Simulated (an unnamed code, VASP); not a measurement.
# KZr4As3 in VASP and in the unnamed code

```
Zr As K
1.0
     2.18447    3.78362    0.00000
    -2.18447    3.78362    0.00000
     0.00000   -2.52241   12.10468
Zr As K
4 3 1
Direct
  0.07731 0.07731 0.23194
  0.92269 0.92269 0.76806
  0.30747 0.30747 0.92241
  0.69253 0.69253 0.07759
  0.23053 0.23053 0.69160
  0.76947 0.76947 0.30840
  0.00000 0.00000 0.00000
  0.50000 0.50000 0.50000
```

Alike in both runs: functional PBEsol; k mesh 5 × 5 × 5; no spin polarisation.

The unnamed code relaxed the structure, and its values are those at the end. VASP's run is a single point on that final structure, the one shown.

|  | VASP | unnamed code |
| --- | --- | --- |
| version | VASP 6.6.1 | unnamed code |
| potentials or method | VASP PAW PBE potentials, release 64 (Zr_sv, As, K_sv) | PAW plane waves |
| plane-wave cutoff (eV) | 520 | 420 |
| occupations | fermi-dirac, width 0.1 eV | fermi-dirac |
| valence electrons in the cell | 72 | 102 |

|  | VASP | unnamed code | unnamed code less VASP |
| --- | --- | --- | --- |
| gap on the k mesh at the Fermi level (eV) | none | none | - |
| pressure (GPa) | 0.2 | 0.0 | -0.22 |
| rms of the force components (eV/Å) | 0.008 | 0.002 | -0.0053 |

VASP's potentials were made for PBE, not for PBEsol. A gap of «none» marks a metal or a gap that the smearing closes. VASP's potentials hold 72 valence electrons a cell and the unnamed code's 102, so a difference there can come from the potentials and not from the codes. The unnamed code's warnings: structure snapped to symmetry.

Run times:

- unnamed code: 110 s of wall time on 1 thread of an Arm Neoverse V2, started by `dft run input.yaml --threads 1 --pin off --max-ram 2560MiB --backend cpu --events-out ev --progress --plain --runs-dir out`.

Each time is that of a single run on a host shared with other jobs, which can slow it. The unnamed code's time covers its whole relaxation, of 8 steps. The unnamed code was a development build.
